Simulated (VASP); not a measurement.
Wanted: the native input for a VASP 6.6.1 run.

| Item | Value |
| --- | --- |
| Task | single point |
| Functional | PBE |
| Potentials or basis | VASP PAW PBE potentials, release 64 (Sn_d, Se) |
| Cutoff | 500 eV |
| k mesh | 6 × 6 × 6 |
| Occupations | gaussian, width 0.001 eV |
| Spin | no spin polarisation |
| Dipole correction | no |
| Further INCAR settings | ALGO = Normal; EDIFF = 1e-06; NBANDS = 20 |

The structure of SnSe2 lies in POSCAR:

```
SnSe2
1.0
    1.8950116508      1.0940854867      6.0269119653
   -1.8950116508      1.0940854867      6.0269119653
    0.0000000000     -2.1881709734      6.0269119653
Sn Se
1 2
Direct
   -0.0002292479     -0.0002292479     -0.0002292479
    0.4278747019      0.4278747019      0.4278747019
    0.2390212127      0.2390212127      0.2390212127
```

The input as run:

INCAR

```
SYSTEM = SnSe2
PREC     = Accurate       ! precision mode
ENCUT    = 500            ! plane-wave cutoff, eV
EDIFF    = 1E-6           ! SCF threshold, eV
ISMEAR   = 0              ! smearing method
SIGMA    = 0.001          ! smearing width, eV
LREAL    = .False.        ! projectors in reciprocal space
LASPH    = .True.         ! aspherical terms in the spheres
NELM     = 120            ! most SCF steps
ALGO     = Normal         ! electronic algorithm
ISIF     = 2              ! what is computed and relaxed
LWAVE    = .False.        ! write WAVECAR
LCHARG   = .True.         ! write CHGCAR
GGA      = PE             ! functional
LELF     = .True.         ! ELF
LVHAR    = .True.       
NBANDS   = 20             ! bands
GGA_COMPAT= .False.
```

KPOINTS

```
regular mesh
0
Gamma
  6 6 6
  0 0 0
```

Potentials or basis: VASP PAW PBE potentials, release 64 (Sn_d, Se).

Launch:

```sh
$ cat potpaw_PBE.64/Sn_d/POTCAR potpaw_PBE.64/Se/POTCAR > POTCAR
$ mpirun -np 1 vasp_std > vasp.out
```

Results of the run:

```json
{
 "Pressure": "2.8 GPa",
 "Largest force": "0.341 eV/Å",
 "Band gap on the k mesh": "zero (bands 13 and 14 overlap by 0.68 eV)"
}
```

Caveat: semilocal functionals underestimate gaps, and a narrow one can read as zero; spin-orbit coupling is left out, which moves the levels of the heavy elements.

Wall time 82 s on 1 thread of Intel Xeon 8481C, on a shared host, peak memory 0.33 GiB.
